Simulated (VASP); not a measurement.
Write the native input for VASP 6.6.1 that does the following.

```yaml
Task: single point
Functional: r2SCAN
Potentials_or_basis: VASP PAW PBE potentials, release 64 (Hg, Te)
Cutoff: 550 eV
k_mesh: 6 × 6 × 6
Occupations: fermi-dirac, width 0.02 eV
Spin: no spin polarisation
Dipole_correction: no
Further_INCAR_settings: ALGO = Normal; EDIFF = 1e-06; NBANDS = 16
```

Crystal: HgTe.

```
Hg Te
1.0
     0.00000    3.16628    3.31315
     3.16628    0.00000    3.31315
     3.16628    3.16628    0.00000
Hg Te
1 1
Direct
  0.00000 0.00000 0.00000
  0.25000 0.25000 0.25000
```

The input as run:

POSCAR

```
HgTe
1.0
    0.0000000000      3.1662825000      3.3131490118
    3.1662825000      0.0000000000      3.3131490118
    3.1662825000      3.1662825000      0.0000000000
Hg Te
1 1
Direct
    0.0000000000      0.0000000000      0.0000000000
    0.2500000000      0.2500000000      0.2500000000
```

INCAR.step1

```
PREC = Accurate
ENCUT = 550
ISMEAR = -1
SIGMA = 0.02
LREAL = False
LASPH = True
NELM = 120
NBANDS = 16
GGA = PE
ALGO = Normal
EDIFF = 1E-5
LWAVE = True
LCHARG = False
GGA_COMPAT = False
```

INCAR.step2

```
PREC = Accurate
ENCUT = 550
EDIFF = 1E-6
ISMEAR = -1
SIGMA = 0.02
LREAL = False
LASPH = True
NELM = 120
ALGO = Normal
ISIF = 2
LWAVE = False
LCHARG = False
METAGGA = R2SCAN
LMIXTAU = True
NBANDS = 16
ISTART = 1
GGA_COMPAT = False
```

KPOINTS

```
Automatic mesh
0
Gamma
  6 6 6
```

Potentials or basis: VASP PAW PBE potentials, release 64 (Hg, Te).

The run is started by

```bash
$ cat potpaw_PBE.64/Hg/POTCAR potpaw_PBE.64/Te/POTCAR > POTCAR
$ cp INCAR.step1 INCAR
$ mpirun -np 1 vasp_std > vasp.out
$ cp INCAR.step2 INCAR
$ mpirun -np 1 vasp_std > vasp.out
```

It gave:

```
Pressure               : 3.3 GPa
Band gap on the k mesh : zero (filled and empty bands touch)
```

Caveat: the cell stands under pressure; semilocal functionals underestimate gaps, and a narrow one can read as zero; the PAW data sets were made with another functional, which shifts forces and pressure a little; spin-orbit coupling is left out, which moves the levels of the heavy elements.

It took 93 s on 1 thread of Intel Xeon 8481C, on a shared host, peak memory 0.23 GiB.
